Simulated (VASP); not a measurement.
# Zr3W4Se (P-43m) in VASP: single point with PBE

Aim: the single point of Zr3W4Se with PBE.

Program: VASP 6.6.1. These are calculated values, not measurements. Logs are shortened: lines on timing, memory, paths and dates and some standing lists are left out, and cuts for length are marked.

### Step 1. The cell of the first run

The structure is cubic, space group P-43m (No. 215). Conventional cell: a = 6.041 Å, b = 6.041 Å, c = 6.041 Å, α = 90.00°, β = 90.00°, γ = 90.00°. Within 3.5 Å of Zr (site symmetry -42m) lie 4 W at 2.68 Å. W (site symmetry 3m) has 1 Se at 2.45 Å and 3 Zr at 2.68 Å within 3.2 Å. Within 3.2 Å of Se (site symmetry -43m) lie 4 W at 2.45 Å.

The cell was generated, and may not be a known phase.

### Step 2. Single point, PBE

INCAR reads:

```
SYSTEM = Zr3W4Se
  PREC = Accurate
  ENCUT = 500
  EDIFF = 1E-6
  ISMEAR = 0
  SIGMA = 0.2
  LREAL = .FALSE.
  LASPH = .TRUE.
  NELM = 120
  ALGO = Normal
  ISIF = 2
  LWAVE = .FALSE.
  LCHARG = .FALSE.
  GGA = PE
  NBANDS = 59
  GGA_COMPAT = .FALSE.
```

KPOINTS reads:

```
regular mesh
0
G
  3 3 3
  0 0 0
```

POSCAR reads:

```
Zr3W4Se
1.0
    6.0414603394      0.0000000000      0.0000000000
    0.0000000000      6.0414603394      0.0000000000
    0.0000000000      0.0000000000      6.0414603394
Zr W Se
3 4 1
Direct
    0.0000000000      0.0000000000      0.5000000000
    0.0000000000      0.5000000000      0.0000000000
    0.5000000000      0.0000000000      0.0000000000
    0.7340470809      0.7340470809      0.2659529191
    0.7340470809      0.2659529191      0.7340470809
    0.2659529191      0.7340470809      0.7340470809
    0.2659529191      0.2659529191      0.2659529191
    0.5000000000      0.5000000000      0.5000000000
```

Potentials or basis: VASP PAW PBE potentials, release 64 (Zr_sv, W_sv, Se).

The run is started by

```bash
cat potpaw_PBE.64/Zr_sv/POTCAR potpaw_PBE.64/W_sv/POTCAR potpaw_PBE.64/Se/POTCAR > POTCAR
mpirun -np 1 vasp_std > vasp.out
```

OUTCAR:

```text
SYSTEM = Zr3W4Se
   PREC = Accurate
   ENCUT = 500
   EDIFF = 1E-6
   ISMEAR = 0
   LREAL = .FALSE.
   LASPH = .TRUE.
   NELM = 120
   ISIF = 2
   GGA = PE

 ion  position               nearest neighbor table
   1  0.000  0.000  0.500-   4 2.68   5 2.68   6 2.68   7 2.68
   2  0.000  0.500  0.000-   4 2.68   5 2.68   6 2.68   7 2.68
   3  0.500  0.000  0.000-   4 2.68   5 2.68   6 2.68   7 2.68
   4  0.734  0.734  0.266-   8 2.45   2 2.68   3 2.68   1 2.68
   5  0.734  0.266  0.734-   8 2.45   2 2.68   3 2.68   1 2.68
   6  0.266  0.734  0.734-   8 2.45   2 2.68   3 2.68   1 2.68
   7  0.266  0.266  0.266-   8 2.45   2 2.68   3 2.68   1 2.68
   8  0.500  0.500  0.500-   4 2.45   5 2.45   6 2.45   7 2.45

  LATTYP: Found a simple cubic cell.
 ALAT       =     6.0414603394

  Lattice vectors:

 A1 = (   6.0414603394,   0.0000000000,   0.0000000000)
 A2 = (   0.0000000000,   6.0414603394,   0.0000000000)
 A3 = (   0.0000000000,   0.0000000000,   6.0414603394)

Analysis of symmetry for initial positions (statically):
=====================================================================
 Subroutine PRICEL returns:
 Original cell was already a primitive cell.

 Routine SETGRP: Setting up the symmetry group for a
 simple cubic supercell.

 Subroutine GETGRP returns: Found 24 space group operations
 (whereof 24 operations were pure point group operations)
 out of a pool of 48 trial point group operations.

The static configuration has the point symmetry T_d .

Analysis of symmetry for dynamics (positions and initial velocities):
=====================================================================
 Subroutine PRICEL returns:
 Original cell was already a primitive cell.

 Routine SETGRP: Setting up the symmetry group for a
 simple cubic supercell.

 Subroutine GETGRP returns: Found 24 space group operations
 (whereof 24 operations were pure point group operations)
 out of a pool of 48 trial point group operations.

The dynamic configuration has the point symmetry T_d .

 Subroutine INISYM returns: Found 24 space group operations
 (whereof 24 operations are pure point group operations),
 and found     1 'primitive' translations

----------------------------------------------------------------------------------------

                                     Primitive cell

  volume of cell :     220.5087

  direct lattice vectors                    reciprocal lattice vectors
     6.041460339  0.000000000  0.000000000     0.165522894  0.000000000  0.000000000
     0.000000000  6.041460339  0.000000000     0.000000000  0.165522894  0.000000000
     0.000000000  0.000000000  6.041460339     0.000000000  0.000000000  0.165522894

  length of vectors
     6.041460339  6.041460339  6.041460339     0.165522894  0.165522894  0.165522894

  position of ions in fractional coordinates (direct lattice)
     0.000000000  0.000000000  0.500000000
     0.000000000  0.500000000  0.000000000
     0.500000000  0.000000000  0.000000000
     0.734047081  0.734047081  0.265952919
     0.734047081  0.265952919  0.734047081
     0.265952919  0.734047081  0.734047081
     0.265952919  0.265952919  0.265952919
     0.500000000  0.500000000  0.500000000

  ion indices of the primitive-cell ions
   primitive index   ion index
                 1           1
                 2           2
                 3           3
                 4           4
                 5           5
                 6           6
                 7           7
                 8           8

----------------------------------------------------------------------------------------

 KPOINTS: regular mesh

Automatic generation of k-mesh.
 Grid dimensions read from file:
 generate k-points for:    3    3    3

 Generating k-lattice:

  Cartesian coordinates                     Fractional coordinates (reciprocal lattice)
     0.055174298  0.000000000  0.000000000     0.333333333  0.000000000  0.000000000
     0.000000000  0.055174298  0.000000000     0.000000000  0.333333333  0.000000000
     0.000000000  0.000000000  0.055174298     0.000000000  0.000000000  0.333333333

  Length of vectors
     0.055174298  0.055174298  0.055174298

  Shift w.r.t. Gamma in fractional coordinates (k-lattice)
     0.000000000  0.000000000  0.000000000

 Subroutine IBZKPT returns following result:
 ===========================================

 Found      4 irreducible k-points:

 Following reciprocal coordinates:
            Coordinates               Weight
  0.000000  0.000000  0.000000      1.000000
  0.333333  0.000000  0.000000      6.000000
  0.333333  0.333333  0.000000     12.000000
  0.333333  0.333333  0.333333      8.000000
   k-points           NKPTS =      4   k-points in BZ     NKDIM =      4   number of bands    NBANDS=     59
   number of dos      NEDOS =    301   number of ions     NIONS =      8
   total plane-waves  NPLWV = 110592
   dimension x,y,z NGX =    48 NGY =   48 NGZ =   48
   dimension x,y,z NGXF=    96 NGYF=   96 NGZF=   96
   ions per type =               3   4   1
   NGX,Y,Z   is equivalent  to a cutoff of  13.21, 13.21, 13.21 a.u.
   NGXF,Y,Z  is equivalent  to a cutoff of  26.42, 26.42, 26.42 a.u.
 SYSTEM =  Zr3W4Se
   PREC   = accura    normal or accurate (medium, high low for compatibility)
   ISTART =      0    job   : 0-new  1-cont  2-samecut
   ICHARG =      2    charge: 1-file 2-atom 10-const
   ISPIN  =      1    spin polarized calculation?
   LNONCOLLINEAR =      F non collinear calculations
   LSORBIT =      F    spin-orbit coupling
   LASPH  =      T    aspherical Exc in radial PAW
   ENCUT  =  500.0 eV  36.75 Ry    6.06 a.u.  11.01 11.01 11.01*2*pi/ulx,y,z
   NELM   =    120;   NELMIN=  2; NELMDL= -5     # of ELM steps
   EDIFF  = 0.1E-05   stopping-criterion for ELM
   LREAL  =      F    real-space projection
   EDIFFG = 0.1E-04   stopping-criterion for IOM
   NSW    =      0    number of steps for IOM
   IBRION =     -1    ionic relax: 0-MD 1-quasi-New 2-CG
   NFREE  =      0    steps in history (QN), initial steepest desc. (CG)
   ISIF   =      2    stress and relaxation
   ISYM   =      2    0-nonsym 1-usesym 2-fastsym
   POTIM  = 0.5000    time-step for ionic-motion
   TEBEG  =    0.0;   TEEND  =   0.0 temperature during run
   PSTRESS=    0.0 pullay stress
   NELECT =      98.0000    total number of electrons
   NUPDOWN=      -1.0000    fix difference up-down
   EMIN   =  10.00;   EMAX   =-10.00  energy-range for DOS
   EFERMI =   0.00;   METHOD = LEGACY
   ISMEAR =     0;   SIGMA  =   0.20  broadening in eV -4-tet -1-fermi 0-gaus
   EFERMI_NEDOS =   21; number of points for ismear=-14 and -15
   IALGO  =     38    algorithm
   IMIX   =      4    mixing-type and parameters
     AMIX     =   0.40;   BMIX     =  1.00
     AMIX_MAG =   1.60;   BMIX_MAG =  1.00
  volume/ion in A,a.u.               =      27.56       186.01
  Fermi-wavevector in a.u.,A,eV,Ry     =   1.249324  2.360879 21.236100  1.560809
  Thomas-Fermi vector in A             =   2.383369
   LORBIT       =      0    0 simple, 1 ext, 2 COOP (PROOUT), +10 PAW based schemes
   GGA     = PE    functional components
   LHFCALC =     F    Hartree Fock is set to
   AEXX    =    0.0000 exact exchange contribution
   IVDW    =     0    specifies the selected vdW correction
   LEPSILON=     F    determine dielectric tensor
   LRPA    =     F    only Hartree local field effects (RPA)
 non-spin polarized calculation
 Gauss-broadening in eV      SIGMA  =   0.20
  energy-cutoff  :      500.00
  volume of cell :      220.51
 maximum number of plane-waves:      5632
 NGX is ok and might be reduce to    48

 number of electron      98.0000013 magnetization

 Free energy of the ion-electron system (eV)
  ---------------------------------------------------
  ext. energy  EPLUGINS =         0.00000000
  ---------------------------------------------------
  free energy    TOTEN  =       -62.38480240 eV

  energy without entropy =      -61.96968221  energy(sigma->0) =      -62.17724231

 E-fermi :   5.0044     XC(G=0):  -9.9910

 val. band max:        4.9674033705   @ k =   0.3333   0.3333   0.3333
 cond. band min:       5.0164468428   @ k =   0.3333   0.0000   0.0000
 fundamental gap:      0.0490434723
 Fermi energy:         5.0044021955

 k-point     1 :       0.0000    0.0000    0.0000
  band No.  band energies     occupation
      1     -68.2973      2.00000
      2     -68.2968      2.00000
      3     -68.2968      2.00000
      4     -68.2968      2.00000
      5     -42.8818      2.00000
      6     -42.8818      2.00000
[... 51 lines left out ...]
     58       7.0668      0.00000
     59       7.6762      0.00000

 k-point     2 :       0.3333    0.0000    0.0000
  band No.  band energies     occupation
      1     -68.2972      2.00000
      2     -68.2969      2.00000
      3     -68.2968      2.00000
      4     -68.2968      2.00000
      5     -42.8818      2.00000
      6     -42.8810      2.00000
[... 51 lines left out ...]
     58       6.7622      0.00000
     59       7.2164      0.00000

 k-point     3 :       0.3333    0.3333    0.0000
  band No.  band energies     occupation
      1     -68.2972      2.00000
      2     -68.2968      2.00000
      3     -68.2968      2.00000
      4     -68.2968      2.00000
      5     -42.8813      2.00000
      6     -42.8809      2.00000
[... 51 lines left out ...]
     58       7.0373      0.00000
     59       7.4716      0.00000

 k-point     4 :       0.3333    0.3333    0.3333
  band No.  band energies     occupation
      1     -68.2971      2.00000
      2     -68.2969      2.00000
      3     -68.2968      2.00000
      4     -68.2968      2.00000
      5     -42.8809      2.00000
      6     -42.8809      2.00000
[... 51 lines left out ...]
     58       6.8411      0.00000
     59       7.3429      0.00000

------------------------ aborting loop because EDIFF is reached ----------------------------------------

  FORCE on cell =-STRESS in cart. coord.  units (eV):
  Direction    XX          YY          ZZ          XY          YZ          ZX
  --------------------------------------------------------------------------------------
  -------------------------------------------------------------------------------------
  Total        0.6439901      0.6439901      0.6439901     -0.0000000      0.0000000     -0.0000000
  in kB        4.6791179      4.6791179      4.6791179     -0.0000000      0.0000000     -0.0000000
  external PRESSURE =       4.6791179 kB  Pullay stress =       0.0000000 kB

 VOLUME and BASIS-vectors are now :
 -----------------------------------------------------------------------------
  energy-cutoff  :      500.00
  volume of cell :      220.51
      direct lattice vectors                 reciprocal lattice vectors
     6.041460339  0.000000000  0.000000000     0.165522894  0.000000000  0.000000000
     0.000000000  6.041460339  0.000000000     0.000000000  0.165522894  0.000000000
     0.000000000  0.000000000  6.041460339     0.000000000  0.000000000  0.165522894

 POSITION                                       TOTAL-FORCE (eV/Angst)
 -----------------------------------------------------------------------------------
      0.00000      0.00000      3.02073        -0.000000      0.000000     -0.000000
      0.00000      3.02073      0.00000        -0.000000      0.000000     -0.000000
      3.02073      0.00000      0.00000        -0.000000      0.000000     -0.000000
      4.43472      4.43472      1.60674         0.003882      0.003882     -0.003882
      4.43472      1.60674      4.43472         0.003882     -0.003882      0.003882
      1.60674      4.43472      4.43472        -0.003882      0.003882      0.003882
      1.60674      1.60674      1.60674        -0.003882     -0.003882     -0.003882
      3.02073      3.02073      3.02073        -0.000000      0.000000     -0.000000
 -----------------------------------------------------------------------------------
    total drift:                               -0.000000     -0.000000     -0.000000

  FREE ENERGIE OF THE ION-ELECTRON SYSTEM (eV)
  ---------------------------------------------------
  free  energy   TOTEN  =       -62.3848024001 eV

  energy  without entropy=      -61.9696822116  energy(sigma->0) =      -62.17724231
```

Run time: 90 s. Hardware: 1 thread of Intel Xeon (Emerald Rapids), shared host; peak memory 0.33 GiB.

What came out:

* Free energy: -62.3848 eV
* Pressure: 0.5 GPa
* Largest force: 0.007 eV/Å
* Band gap on the k mesh: zero (bands 49 and 50 overlap by 0.21 eV)

Forces on the atoms (eV/Å):
```
Zr   0.000  0.000  0.000
Zr   0.000  0.000  0.000
Zr   0.000  0.000  0.000
W    0.004  0.004 -0.004
W    0.004 -0.004  0.004
W   -0.004  0.004  0.004
W   -0.004 -0.004 -0.004
Se   0.000  0.000  0.000
```

Levels at points of the mesh, in eV from the Fermi level:
| k point | band 46 | band 47 | band 48 | band 49 | band 50 | band 51 | band 52 | band 53 |
| --- | --- | --- | --- | --- | --- | --- | --- | --- |
| (0.00, 0.00, 0.00) | -0.46 | -0.46 | -0.19 | -0.19 | -0.19 | 0.23 | 0.23 | 0.81 |

Caveat: spin-orbit coupling is left out, which moves the levels of the heavy elements.

The gap in the log of VASP goes by the Fermi energy; the results here count the filled bands.